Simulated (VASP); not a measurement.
Write the native input for VASP 6.6.1 that does the following.

| Item | Value |
| --- | --- |
| Task | single point |
| Functional | r2SCAN |
| Potentials or basis | VASP PAW PBE potentials, release 64 (Zn, Sn_d, N) |
| Cutoff | 520 eV |
| k mesh | 10 × 10 × 10 |
| Occupations | gaussian, width 0.01 eV |
| Spin | no spin polarisation |
| Dipole correction | no |
| Further INCAR settings | ALGO = Normal; EDIFF = 1e-06; NBANDS = 26 |

Crystal: ZnSnN2.

```xyz
4
Lattice="1.5520 0.8961 5.1990 -1.5520 0.8961 5.1990 0.0000 -1.7921 5.1990" Properties=species:S:1:pos:R:3 pbc="T T T"
Zn    1.5520    0.8961    5.1990
Sn    0.0000    0.0000    7.7985
N     0.0000    0.0000    3.8480
N     0.0000    0.0000   11.7490
```

This cell differs from its parent crystal: epitaxial xy strain -2.0%.

These files were run (other wordings do the same):

POSCAR

```
ZnSnN2
1.0
    1.5520134288      0.8960553709      5.1990073128
   -1.5520134288      0.8960553709      5.1990073128
    0.0000000000     -1.7921107418      5.1990073128
Zn Sn N
1 1 2
Direct
    1.0000000000      0.0000000000      0.0000000000
    0.5000000000      0.5000000000      0.5000000000
    0.2467142932      0.2467142932      0.2467142932
    0.7532857068      0.7532857068      0.7532857068
```

INCAR.step1

```
PREC     = Accurate       # precision mode
ENCUT    = 520            # plane-wave cutoff, eV
ISMEAR   = 0              # smearing method
SIGMA    = 0.01           # smearing width, eV
LREAL    = False          # projectors in reciprocal space
LASPH    = True           # aspherical terms in the spheres
NELM     = 80             # most SCF steps
NBANDS   = 26             # bands
GGA      = PE             # functional
ALGO     = Normal         # electronic algorithm
EDIFF    = 1E-4           # SCF threshold, eV
LWAVE    = True           # write WAVECAR
LCHARG   = False          # write CHGCAR
```

INCAR.step2

```
PREC     = Accurate       # precision mode
ENCUT    = 520            # plane-wave cutoff, eV
EDIFF    = 1E-6           # SCF threshold, eV
ISMEAR   = 0              # smearing method
SIGMA    = 0.01           # smearing width, eV
LREAL    = False          # projectors in reciprocal space
LASPH    = True           # aspherical terms in the spheres
NELM     = 80             # most SCF steps
ALGO     = Normal         # electronic algorithm
ISIF     = 2              # what is computed and relaxed
LWAVE    = False          # write WAVECAR
LCHARG   = False          # write CHGCAR
METAGGA  = R2SCAN         # meta-GGA
LMIXTAU  = True         
NBANDS   = 26             # bands
ISTART   = 1
```

KPOINTS

```
Automatic mesh
0
Gamma
  10 10 10
```

Potentials or basis: VASP PAW PBE potentials, release 64 (Zn, Sn_d, N).

Run with:

```console
$ cat potpaw_PBE.64/Zn/POTCAR potpaw_PBE.64/Sn_d/POTCAR potpaw_PBE.64/N/POTCAR > POTCAR
$ cp INCAR.step1 INCAR
$ mpirun -np 1 vasp_std > vasp.out
$ cp INCAR.step2 INCAR
$ mpirun -np 1 vasp_std > vasp.out
```

It gave:

```json
{"Pressure": "7.9 GPa", "Largest force": "0.018 eV/Å", "Band gap on the k mesh": "1.50 eV (least direct gap 1.54 eV)"}
```

Caveat: the cell differs from its parent crystal (epitaxial xy strain -2.0%); the stress differs along the axes, from 1 to 11 GPa; the PAW data sets were made with another functional, which shifts forces and pressure a little; spin-orbit coupling is left out, which moves the levels of the heavy elements.

Run time: 8.8 min on 1 thread of Intel(R) Xeon(R) 6975P-C (Granite Rapids), with other jobs on the host, peak memory 0.36 GiB.
